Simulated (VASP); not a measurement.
Write the native input for VASP 6.6.1 that does the following.

```
Task                   : single point
Functional             : PBEsol
Potentials or basis    : VASP PAW PBE potentials, release 64 (Hg, Te)
Cutoff                 : 500 eV
k mesh                 : 6 × 6 × 2
Occupations            : gaussian, width 0.01 eV
Spin                   : no spin polarisation
Dipole correction      : no
Further INCAR settings : ALGO = Normal; EDIFF = 1e-06; NBANDS = 36
```

The structure of HgTe lies in POSCAR:

```
HgTe
1.0
    4.6554380000      0.0000000000      0.0000000000
   -2.3277190000      4.0317270000      0.0000000000
    0.0000000000      0.0000000000     10.4231890000
Hg Te
3 3
Direct
    0.3161420000      0.3161420000      0.0000000000
    0.0037204900      0.6912989800      0.6666666667
    0.6838580000      0.0000000000      0.3333333333
    0.4855710000      0.4855710000      0.5000000000
    0.0000000000      0.5144290000      0.1666666667
    0.5144290000      0.0000000000      0.8333333333
```

One way to write it, as run:

INCAR

```
PREC = Accurate
ENCUT = 500
EDIFF = 1E-6
ISMEAR = 0
SIGMA = 0.01
LREAL = False
LASPH = True
NELM = 120
ALGO = Normal
ISIF = 2
LWAVE = False
LCHARG = False
GGA = PS
NBANDS = 36
GGA_COMPAT = False
```

KPOINTS

```
Automatic mesh
0
Gamma
  6 6 2
```

Potentials or basis: VASP PAW PBE potentials, release 64 (Hg, Te).

Launch:

```sh
$ cat potpaw_PBE.64/Hg/POTCAR potpaw_PBE.64/Te/POTCAR > POTCAR
$ mpirun -np 1 vasp_std > vasp.out
```

It gave:

| Quantity | Value |
| --- | --- |
| Pressure | -1.5 GPa |
| Largest force | 0.134 eV/Å |
| Band gap on the k mesh | 0.61 eV (least direct gap 0.78 eV) |

Caveat: the PAW data sets were made with another functional, which shifts forces and pressure a little; spin-orbit coupling is left out, which moves the levels of the heavy elements.

It took 6.9 min on 1 thread of Intel Xeon 8259CL, with other jobs on the host, peak memory 0.43 GiB.
